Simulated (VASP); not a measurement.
Runs of VASP 6.6.1 on Co. The typed cell holds 1 atom: a = 2.425 Å, b = 2.437 Å, c = 2.401 Å, α = 107.69°, β = 110.08°, γ = 109.82°. 

```tsv
level	fixed moment (μB)	k mesh	cutoff (eV)	smearing	k mesh for the DOS	occupations for the DOS	pressure (GPa)	moment (μB)
PBE	0.5	11 × 11 × 11	690	fermi-dirac 0.05 eV	-	-	-10.4	0.50
PBE	2.5	11 × 11 × 11	690	fermi-dirac 0.05 eV	-	-	(b)	2.50
PBE	4.0	11 × 11 × 11	690	fermi-dirac 0.05 eV	-	-	101.2	4.00
PBE	-	10 × 9 × 10	690	fermi-dirac 0.1 eV	-	-	1.0	1.78
PBEsol	-	8 × 7 × 8	510	fermi-dirac 0.05 eV	12 × 11 × 12	tetrahedron	-	(a)
```

Alike in all rows: task single point; potentials or basis VASP PAW PBE potentials, release 64 (Co_sv); spin collinear, ferromagnetic start; cell as given.

**Question.** Estimate the missing entries.

**Answer.** (a) 1.81; (b) 16.6.

Caveats: some runs use coarse meshes; the total moment is fixed, so each spin has its own Fermi level and the state may be an excited one (at least some runs); the cell stands under pressure (at least some runs); the stress differs along the axes, from -13 to -7 GPa (at least some runs); the PAW data sets were made with another functional, which shifts forces and pressure a little (at least some runs).

Timing: 5 timed runs behind this needed 2.1 to 5.5 min of wall time each (median 4 min), on one MPI rank of various AMD EPYC and Intel Xeon processors. Launch command: `mpirun -np 1 vasp_std > vasp.out`. The hosts were shared with other jobs.
